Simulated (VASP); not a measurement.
# Ru (P6_3/mmc) in VASP: a series of runs, part 2 of 2

VASP 6.6.1. The steps go on from the part before.

## Step 5: Relaxation of cell and atoms, LDA

This run uses another cell than the first one, of 13.57 Å³/atom.

INCAR reads:

```
  PREC = Accurate
  ENCUT = 600
  EDIFF = 1E-6
  ISMEAR = -1
  SIGMA = 0.1
  LREAL = False
  LASPH = True
  NELM = 60
  ALGO = Normal
  ISIF = 3
  LWAVE = False
  LCHARG = False
  IBRION = 2
  NSW = 80
  EDIFFG = -0.01
```

KPOINTS reads:

```
regular mesh
0
Gamma
  14 14 8
```

POSCAR reads:

```
Ru
1.0
    2.7058000000      0.0000000000      0.0000000000
   -1.3529000000      2.3432920000      0.0000000000
    0.0000000000      0.0000000000      4.2819000000
Ru
2
Direct
    0.3333333333      0.6666666667      0.2500000000
    0.6666666667      0.3333333333      0.7500000000
```

Potentials or basis: VASP PAW LDA potentials, release 64 (Ru_pv).

The run is started by

```console
> cat potpaw_LDA.64/Ru_pv/POTCAR > POTCAR
> mpirun -np 1 vasp_std > vasp.out
```

It took 5.9 min on 1 thread of Intel Xeon Platinum 8259CL at 2.50GHz (Skylake/Cascade Lake), shared host; peak memory 0.19 GiB.

The run converged. Its results:

```yaml
Free_energy: -21.4151 eV
Relaxed_volume: 13.13 Å³/atom
Relaxed_cell: a = 2.678 Å, b = 2.678 Å, c = 4.228 Å, α = 90.00°, β = 90.00°, γ = 120.00°
Space_group_after_relaxing_to_0.1_Å: P6_3/mmc (No. 194)
Energy_gained_by_relaxing: 16.2 meV/atom
Ionic_steps: 12
Pressure_after_relaxing: 0.1 GPa
Band_gap_on_the_k_mesh: zero (bands 14 and 15 overlap by 3.33 eV)
```

Stress tensor (GPa, compression positive):
```
0.10 0.00 0.00
0.00 0.10 0.00
0.00 0.00 0.01
```

The path:
```csv
step,energy change (eV),largest force (eV/Å),pressure (GPa),volume (Å³)
1,0.0000,0.0000,-11.28,27.15
2,0.3618,0.0000,51.78,23.56
3,-0.0324,0.0000,-0.54,26.30
4,-0.0325,0.0000,-0.05,26.27
5,-0.0325,0.0000,0.18,26.25
6,-0.0324,0.0000,-0.47,26.30
7,-0.0325,0.0000,-0.03,26.27
8,-0.0325,0.0000,-0.09,26.27
9,-0.0325,0.0000,-0.11,26.27
10,-0.0325,0.0000,-0.10,26.27
11,-0.0325,0.0000,0.27,26.25
12,-0.0325,0.0000,0.07,26.26
```

Final structure:
```
CELL_PARAMETERS angstrom
2.67816 0.00000 0.00000
-1.33908 2.31935 0.00000
0.00000 0.00000 4.22775
ATOMIC_POSITIONS crystal
Ru 0.33333 0.66667 0.25000
Ru 0.66667 0.33333 0.75000
```

Levels at points of the mesh, in eV from the Fermi level:
```
           k point  band 11  band 12  band 13  band 14  band 15  band 16  band 17  band 18
(0.00, 0.00, 0.00)    -2.55    -2.03    -2.03    -1.49    -1.49     1.25     1.25     1.36
(0.50, 0.00, 0.00)    -2.17    -1.87    -1.59     1.50     1.95     2.05     4.26     6.35
(0.00, 0.00, 0.50)    -2.94    -2.94    -2.83    -2.83     0.58     0.58     0.58     0.58
(0.50, 0.00, 0.50)    -1.14    -1.14     0.46     0.46     1.78     1.78     3.52     3.52
```

## Step 6: Relaxation of cell and atoms, RPBE

This run uses another cell than the first one, of 13.57 Å³/atom.

INCAR reads:

```
SYSTEM = Ru
PREC = Accurate
ENCUT = 600
EDIFF = 1E-6
ISMEAR = -1
SIGMA = 0.1
LREAL = .FALSE.
LASPH = .TRUE.
NELM = 100
ALGO = Normal
ISIF = 3
LWAVE = .FALSE.
LCHARG = .FALSE.
GGA = RP
IBRION = 2
NSW = 80
EDIFFG = -0.01
```

KPOINTS reads:

```
regular mesh
0
G
  14 14 8
  0 0 0
```

POSCAR is that of step 5.

Potentials or basis: VASP PAW PBE potentials, release 64 (Ru_pv).

The run is started by

```console
> cat potpaw_PBE.64/Ru_pv/POTCAR > POTCAR
> mpirun -np 1 vasp_std > vasp.out
```

It took 4.8 min on 1 thread of Intel Xeon Platinum 8259CL at 2.50GHz (Skylake/Cascade Lake), shared host; peak memory 0.21 GiB.

The run converged. Its results:

```
Free energy                           : -17.2018 eV
Relaxed volume                        : 13.97 Å³/atom
Relaxed cell                          : a = 2.735 Å, b = 2.735 Å, c = 4.313 Å, α = 90.00°, β = 90.00°, γ = 120.00°
Space group after relaxing (to 0.1 Å) : P6_3/mmc (No. 194)
Energy gained by relaxing             : 11.0 meV/atom
Ionic steps                           : 7
Pressure after relaxing               : 0.1 GPa
Band gap on the k mesh                : zero (bands 14 and 15 overlap by 2.99 eV)
```

The path:
| step | energy change (eV) | largest force (eV/Å) | pressure (GPa) | volume (Å³) |
| --- | --- | --- | --- | --- |
| 1 | 0.0000 | 0.0000 | 9.11 | 27.15 |
| 2 | 0.1336 | 0.0000 | -19.52 | 30.30 |
| 3 | -0.0219 | 0.0000 | -0.23 | 27.97 |
| 4 | -0.0219 | 0.0000 | -0.09 | 27.95 |
| 5 | -0.0219 | 0.0000 | 0.08 | 27.93 |
| 6 | -0.0220 | 0.0000 | 0.10 | 27.93 |
| 7 | -0.0220 | 0.0000 | 0.09 | 27.93 |

Final structure:
```
Ru
1.0
     2.73470    0.00000    0.00000
    -1.36735    2.36832    0.00000
     0.00000    0.00000    4.31298
Ru
2
Direct
  0.33333 0.66667 0.25000
  0.66667 0.33333 0.75000
```

Levels at points of the mesh, in eV from the Fermi level:
| k point | band 10 | band 11 | band 12 | band 13 | band 14 | band 15 | band 16 | band 17 | band 18 |
| --- | --- | --- | --- | --- | --- | --- | --- | --- | --- |
| (0.00, 0.00, 0.00) | -2.49 | -2.29 | -1.83 | -1.83 | -1.36 | -1.36 | 1.12 | 1.12 | 1.31 |
| (0.50, 0.00, 0.00) | -2.91 | -1.98 | -1.75 | -1.45 | 1.33 | 1.73 | 1.82 | 3.90 | 5.92 |
| (0.00, 0.00, 0.50) | -2.66 | -2.66 | -2.66 | -2.60 | -2.60 | 0.51 | 0.51 | 0.51 | 0.51 |
| (0.50, 0.00, 0.50) | -4.33 | -1.03 | -1.03 | 0.43 | 0.43 | 1.57 | 1.57 | 3.29 | 3.29 |

Caveat: the PAW data sets were made with another functional, which shifts forces and pressure a little. Zero-point motion and thermal expansion aren't in these numbers.

## Step 7: Relaxation of cell and atoms, r2SCAN+rVV10

This run uses another cell than the first one, of 13.57 Å³/atom.

POSCAR is that of step 6.

INCAR.step1 reads:

```
SYSTEM = Ru
PREC = Accurate
ENCUT = 600
ISMEAR = -1
SIGMA = 0.1
LREAL = .False.
LASPH = .True.
NELM = 80
GGA = PE
ALGO = Normal
EDIFF = 1E-4
LWAVE = .True.
LCHARG = .False.
```

INCAR.step2 reads:

```
SYSTEM = Ru
PREC = Accurate
ENCUT = 600
EDIFF = 1E-7
ISMEAR = -1
SIGMA = 0.1
LREAL = .False.
LASPH = .True.
NELM = 80
ALGO = Normal
ISIF = 3
LWAVE = .False.
LCHARG = .False.
METAGGA = R2SCAN
LMIXTAU = .True.
LUSE_VDW = .True.
IVDW_NL = 2
BPARAM = 11.95
CPARAM = 0.0093
IBRION = 2
NSW = 80
EDIFFG = -0.01
ISTART = 1
```

KPOINTS reads:

```
Automatic mesh
0
Gamma
  14 14 8
  0 0 0
```

Potentials or basis: VASP PAW PBE potentials, release 64 (Ru_pv).

The run is started by

```console
> cat potpaw_PBE.64/Ru_pv/POTCAR > POTCAR
> cp INCAR.step1 INCAR
> mpirun -np 1 vasp_std > vasp.out
> cp INCAR.step2 INCAR
> mpirun -np 1 vasp_std > vasp.out
```

OUTCAR:

```text
SYSTEM = Ru
   PREC = Accurate
   ENCUT = 600
   EDIFF = 1E-7
   ISMEAR = -1
   LREAL = .False.
   LASPH = .True.
   NELM = 80
   ISIF = 3
   METAGGA = R2SCAN
   IVDW_NL = 2
   BPARAM = 11.95
   IBRION = 2
   NSW = 80
   EDIFFG = -0.01
   ISTART = 1

 ion  position               nearest neighbor table
   1  0.333  0.667  0.250-   2 2.65   2 2.65   2 2.65   2 2.65   2 2.65   2 2.65
   2  0.667  0.333  0.750-   1 2.65   1 2.65   1 2.65   1 2.65   1 2.65   1 2.65

  LATTYP: Found a hexagonal cell.
 ALAT       =     2.7058000000
 C/A-ratio  =     1.5824894671

  Lattice vectors:

 A1 = (   2.7058000000,   0.0000000000,   0.0000000000)
 A2 = (  -1.3529000000,   2.3432920000,   0.0000000000)
 A3 = (   0.0000000000,   0.0000000000,   4.2819000000)

Analysis of symmetry for initial positions (statically):
=====================================================================
 Subroutine PRICEL returns:
 Original cell was already a primitive cell.

 Routine SETGRP: Setting up the symmetry group for a
 hexagonal supercell.

 Subroutine GETGRP returns: Found 24 space group operations
 (whereof 12 operations were pure point group operations)
 out of a pool of 24 trial point group operations.

The static configuration has the point symmetry D_3d.
 The point group associated with its full space group is D_6h.

Analysis of symmetry for dynamics (positions and initial velocities):
=====================================================================
 Subroutine PRICEL returns:
 Original cell was already a primitive cell.

 Routine SETGRP: Setting up the symmetry group for a
 hexagonal supercell.

 Subroutine GETGRP returns: Found 24 space group operations
 (whereof 12 operations were pure point group operations)
 out of a pool of 24 trial point group operations.

The dynamic configuration has the point symmetry D_3d.
 The point group associated with its full space group is D_6h.

 Subroutine INISYM returns: Found 24 space group operations
 (whereof 12 operations are pure point group operations),
 and found     1 'primitive' translations

----------------------------------------------------------------------------------------

                                     Primitive cell

  volume of cell :      27.1493

  direct lattice vectors                    reciprocal lattice vectors
     2.705800000  0.000000000  0.000000000     0.369576465  0.213375030  0.000000000
    -1.352900000  2.343292000  0.000000000     0.000000000  0.426750059  0.000000000
     0.000000000  0.000000000  4.281900000     0.000000000  0.000000000  0.233541185

  length of vectors
     2.705800000  2.705800400  4.281900000     0.426750122  0.426750059  0.233541185

  position of ions in fractional coordinates (direct lattice)
     0.333333333  0.666666667  0.250000000
     0.666666667  0.333333333  0.750000000

  ion indices of the primitive-cell ions
   primitive index   ion index
                 1           1
                 2           2

----------------------------------------------------------------------------------------

 KPOINTS: Automatic mesh

Automatic generation of k-mesh.
 Grid dimensions read from file:
[... 25 lines left out ...]
  0.214286  0.000000  0.000000      6.000000
  0.285714  0.000000  0.000000      6.000000
  0.357143 -0.000000  0.000000      6.000000
[... 16 lines left out ...]
  0.285714  0.285714  0.000000      6.000000
  0.357143  0.285714  0.000000      6.000000
 [... further k-points ...]
   k-points           NKPTS =    120   k-points in BZ     NKDIM =    120   number of bands    NBANDS=     18
   number of dos      NEDOS =    301   number of ions     NIONS =      2
   total plane-waves  NPLWV =  20736
   dimension x,y,z NGX =    24 NGY =   24 NGZ =   36
   dimension x,y,z NGXF=    48 NGYF=   48 NGZF=   72
   ions per type =               2
   NGX,Y,Z   is equivalent  to a cutoff of  14.75, 14.75, 13.98 a.u.
   NGXF,Y,Z  is equivalent  to a cutoff of  29.49, 29.49, 27.95 a.u.
 SYSTEM =  Ru
   PREC   = accura    normal or accurate (medium, high low for compatibility)
   ISTART =      1    job   : 0-new  1-cont  2-samecut
   ICHARG =      0    charge: 1-file 2-atom 10-const
   ISPIN  =      1    spin polarized calculation?
   LNONCOLLINEAR =      F non collinear calculations
   LSORBIT =      F    spin-orbit coupling
   LASPH  =      T    aspherical Exc in radial PAW
   ENCUT  =  600.0 eV  44.10 Ry    6.64 a.u.   5.40  5.40  8.55*2*pi/ulx,y,z
   NELM   =     80;   NELMIN=  2; NELMDL=  0     # of ELM steps
   EDIFF  = 0.1E-06   stopping-criterion for ELM
   LREAL  =      F    real-space projection
   EDIFFG = -.1E-01   stopping-criterion for IOM
   NSW    =     80    number of steps for IOM
   IBRION =      2    ionic relax: 0-MD 1-quasi-New 2-CG
   NFREE  =      1    steps in history (QN), initial steepest desc. (CG)
   ISIF   =      3    stress and relaxation
   ISYM   =      2    0-nonsym 1-usesym 2-fastsym
   POTIM  = 0.5000    time-step for ionic-motion
   TEBEG  =    0.0;   TEEND  =   0.0 temperature during run
   PSTRESS=    0.0 pullay stress
   NELECT =      28.0000    total number of electrons
   NUPDOWN=      -1.0000    fix difference up-down
   EMIN   =  10.00;   EMAX   =-10.00  energy-range for DOS
   EFERMI =   0.00;   METHOD = LEGACY
   ISMEAR =    -1;   SIGMA  =   0.10  broadening in eV -4-tet -1-fermi 0-gaus
   EFERMI_NEDOS =   21; number of points for ismear=-14 and -15
   IALGO  =     38    algorithm
   IMIX   =      4    mixing-type and parameters
     AMIX     =   0.40;   BMIX     =  1.00
     AMIX_MAG =   1.60;   BMIX_MAG =  1.00
  volume/ion in A,a.u.               =      13.57        91.61
  Fermi-wavevector in a.u.,A,eV,Ry     =   1.654022  3.125648 37.222669  2.735789
  Thomas-Fermi vector in A             =   2.742361
   LORBIT       =      0    0 simple, 1 ext, 2 COOP (PROOUT), +10 PAW based schemes
   METAGGA = R2SCAN    functional components
   LHFCALC =     F    Hartree Fock is set to
   AEXX    =    0.0000 exact exchange contribution
   IVDW_NL    =     2    kernel type
   BPARAM     =11.9500
   IVDW    =     0    specifies the selected vdW correction
   LEPSILON=     F    determine dielectric tensor
   LRPA    =     F    only Hartree local field effects (RPA)
 conjugate gradient relaxation of ions
 non-spin polarized calculation
  energy-cutoff  :      600.00
  volume of cell :       27.15
 maximum number of plane-waves:       929
 NGX is ok and might be reduce to    24

--------------------------------------- Ionic step        1  -------------------------------------------

 number of electron      28.0000002 magnetization

 Free energy of the ion-electron system (eV)
  ---------------------------------------------------
  ext. energy  EPLUGINS =         0.00000000
  ---------------------------------------------------
  free energy    TOTEN  =       -50.40074990 eV

  energy without entropy =      -50.34517874  energy(sigma->0) =      -50.37296432

------------------------ aborting loop because EDIFF is reached ----------------------------------------

  FORCE on cell =-STRESS in cart. coord.  units (eV):
  Direction    XX          YY          ZZ          XY          YZ          ZX
  --------------------------------------------------------------------------------------
  -------------------------------------------------------------------------------------
  Total       -0.3161420     -0.3161422     -0.6272480      0.0000000      0.0000000     -0.0000000
  in kB      -18.6566730    -18.6566804    -37.0161502      0.0000000      0.0000000     -0.0000000
  external PRESSURE =     -24.7765012 kB  Pullay stress =       0.0000000 kB
[... 167 lines left out ...]
--------------------------------------- Ionic step        6  -------------------------------------------

 number of electron      28.0000000 magnetization

 Free energy of the ion-electron system (eV)
  ---------------------------------------------------
  ext. energy  EPLUGINS =         0.00000000
  ---------------------------------------------------
  free energy    TOTEN  =       -50.40263022 eV

  energy without entropy =      -50.34774339  energy(sigma->0) =      -50.37518681

 E-fermi :  12.8627     XC(G=0): -15.4876

 val. band max:       12.8541512409   @ k =   0.4286   0.0714   0.2500
 cond. band min:      12.8729877702   @ k =   0.2143   0.0714   0.0000
 fundamental gap:      0.0188365293
 Fermi energy:        12.8626936121

 k-point     1 :       0.0000    0.0000    0.0000
  band No.  band energies     occupation
      1     -32.2650      2.00000
      2     -31.2314      2.00000
      3     -31.2314      2.00000
      4     -31.0407      2.00000
      5     -31.0407      2.00000
      6     -30.9913      2.00000
[... 481 lines left out ...]
      5     -31.4689      2.00000
      6     -31.4598      2.00000
[... 10 lines left out ...]
     17      19.5800      0.00000
     18      20.2838      0.00000

 [... further k-points ...]
[... 5 lines left out ...]
  --------------------------------------------------------------------------------------
  -------------------------------------------------------------------------------------
  Total        0.0061486      0.0061486      0.0084173     -0.0000000      0.0000000      0.0000000
  in kB        0.3654880      0.3654881      0.5003461     -0.0000000      0.0000000      0.0000000
  external PRESSURE =       0.4104407 kB  Pullay stress =       0.0000000 kB
[... 17 lines left out ...]
  FREE ENERGIE OF THE ION-ELECTRON SYSTEM (eV)
  ---------------------------------------------------
  free  energy   TOTEN  =       -50.4026302239 eV

  energy  without entropy=      -50.3477433936  energy(sigma->0) =      -50.37518681

 reached required accuracy - stopping structural energy minimisation
```

Run time: 30 min. Hardware: 1 thread of Intel Xeon Platinum 8259CL at 2.50GHz (Skylake/Cascade Lake), shared host; peak memory 0.3 GiB.

What came out:

- Free energy: -50.4026 eV
- Relaxed volume: 13.48 Å³/atom
- Relaxed cell: a = 2.702 Å, b = 2.702 Å, c = 4.262 Å, α = 90.00°, β = 90.00°, γ = 120.00°
- Space group after relaxing (to 0.1 Å): P6_3/mmc (No. 194)
- Energy gained by relaxing: 0.9 meV/atom
- Ionic steps: 6
- Pressure after relaxing: 0.0 GPa
- Band gap on the k mesh: zero (bands 14 and 15 overlap by 3.32 eV)

The path:
```
step  energy change (eV)  largest force (eV/Å)  pressure (GPa)  volume (Å³)
   1              0.0000                0.0000           -2.48        27.15
   2              0.0152                0.0000            8.67        26.33
   3             -0.0018                0.0000            0.12        26.95
   4             -0.0018                0.0000            0.17        26.94
   5             -0.0018                0.0000           -0.06        26.96
   6             -0.0019                0.0000            0.04        26.95
```

Final structure:
```
Ru
1.0
     2.70243    0.00000    0.00000
    -1.35121    2.34037    0.00000
     0.00000    0.00000    4.26160
Ru
2
Direct
  0.33333 0.66667 0.25000
  0.66667 0.33333 0.75000
```

Caveat: the PAW data sets were made with another functional, which shifts forces and pressure a little.

## Step 8: The runs side by side

| task | level | potentials or basis | cell | cutoff (eV) | gap on the mesh (eV) | pressure (GPa) | relaxed volume (Å³/atom) |
| --- | --- | --- | --- | --- | --- | --- | --- |
| single point | LDA | VASP PAW LDA potentials, release 64 (Ru_pv) | a = 2.676, b = 2.676, c = 4.223 Å, angles 90.0, 90.0, 120.0°, 2 atoms | 520 | none | 1.0 | - |
| single point | RPBE | VASP PAW PBE potentials, release 64 (Ru_pv) | a = 2.735, b = 2.735, c = 4.314 Å, angles 90.0, 90.0, 120.0°, 2 atoms | 520 | none | -0.1 | - |
| single point | r2SCAN+rVV10 | VASP PAW PBE potentials, release 64 (Ru_pv) | a = 2.697, b = 2.697, c = 4.253 Å, angles 90.0, 90.0, 120.0°, 2 atoms | 520 | none | 2.1 | - |
| relaxation of cell and atoms | LDA | VASP PAW LDA potentials, release 64 (Ru_pv) | relaxed from a = 2.706, b = 2.706, c = 4.282 Å, angles 90.0, 90.0, 120.0°, 2 atoms | 600 | none | 0.1 | 13.13 |
| relaxation of cell and atoms | RPBE | VASP PAW PBE potentials, release 64 (Ru_pv) | relaxed from a = 2.706, b = 2.706, c = 4.282 Å, angles 90.0, 90.0, 120.0°, 2 atoms | 600 | none | 0.1 | 13.97 |
| relaxation of cell and atoms | r2SCAN+rVV10 | VASP PAW PBE potentials, release 64 (Ru_pv) | relaxed from a = 2.706, b = 2.706, c = 4.282 Å, angles 90.0, 90.0, 120.0°, 2 atoms | 600 | none | 0.0 | 13.48 |

Alike in all rows: no spin polarisation; k mesh 14 × 14 × 8; smearing fermi-dirac 0.1 eV.

Caveats: the PAW data sets were made with another functional, which shifts forces and pressure a little (at least some runs); an empty level that is flat over the whole mesh can mark a ghost state of the potentials, or a narrow d or f band (at least some runs).

Absolute energies hang on the potentials; compare differences alone.

The gap in the log of VASP goes by the Fermi energy; the results here count the filled bands.